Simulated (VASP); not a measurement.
A run of VASP 6.6.1 is set up as follows.

File INCAR:

```
SYSTEM = Co
  ALGO = Fast
  EDIFF = 1E-7
  ENCUT = 520
  GGA = PE
  ISIF = 2
  ISMEAR = -1
  ISPIN = 2
  LASPH = .TRUE.
  LCHARG = .FALSE.
  LMAXMIX = 4
  LORBIT = 11
  LREAL = .FALSE.
  LWAVE = .FALSE.
  MAGMOM = 2 2 2 2 2 2
  NBANDS = 40
  NELM = 150
  PREC = Accurate
  SIGMA = 0.05
```

The input KPOINTS:

```
k-points
0
G
  7 7 7
  0 0 0
```

File POSCAR:

```
Co
1.0
    0.0000000000      3.2173717600      3.2173717600
    3.2173717600      0.0000000000      3.2173717600
    3.2173717600      3.2173717600      0.0000000000
Co
6
Direct
    0.1250000000      0.1250000000      0.1250000000
    0.6250000000      0.1250000000      0.1250000000
    0.1250000000      0.6250000000      0.1250000000
    0.1250000000      0.1250000000      0.6250000000
    0.5000000000      0.5000000000      0.5000000000
    0.7500000000      0.7500000000      0.7500000000
```

Potentials or basis: VASP PAW PBE potentials, release 64 (Co).

The run is started by

```bash
$ cat potpaw_PBE.64/Co/POTCAR > POTCAR
$ mpirun -np 1 vasp_std > vasp.out
```

Problem. What does it give for the site moments?

Solution. Co +1.62, +1.73 (each value once) μB.

Problem. Predict the pressure.

Solution. 5.5 GPa.

Problem. What does it give for the net moment?

Solution. 9.83 μB per cell.

Caveat: the cell stands under pressure.

The PBE single point behind this (6 atoms in its input) took 2.1 min (wall time) on one MPI rank of AMD EPYC 9R45 (Zen 5). The host was shared, so the time is rough.
